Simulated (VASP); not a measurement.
A run of VASP 6.6.1:

The input INCAR:

```
SYSTEM = AlAs
ALGO = Normal ; EDIFF = 1E-6
ENCUT = 500 ; GGA = RP
GGA_COMPAT = .False. ; ISIF = 2
ISMEAR = -1 ; LASPH = .True.
LCHARG = .False. ; LREAL = .False.
LWAVE = .False. ; NBANDS = 11
NELM = 120 ; PREC = Accurate
SIGMA = 0.05
```

The input KPOINTS:

```
k-points
0
Gamma
  8 8 8
  0 0 0
```

File POSCAR:

```
AlAs
1.0
    0.0000000000      2.8676463766      2.8676463766
    2.8676463766      0.0000000000      2.8676463766
    2.8676463766      2.8676463766      0.0000000000
As Al
1 1
Direct
    0.7500000000      0.7500000000      0.7500000000
    0.0000000000      0.0000000000      0.0000000000
```

Potentials or basis: VASP PAW PBE potentials, release 64 (As, Al).

Launch:

```sh
$ cat potpaw_PBE.64/As/POTCAR potpaw_PBE.64/Al/POTCAR > POTCAR
$ mpirun -np 1 vasp_std > vasp.out
```

Hardware: 1 thread of Intel Xeon 8259CL, with other jobs on the host.

Q: How long does it take, and how much memory?

A: It took 26 s on 1 thread of Intel Xeon 8259CL, with other jobs on the host, peak memory 0.17 GiB. Counts: scf iterations 13, k points 29.
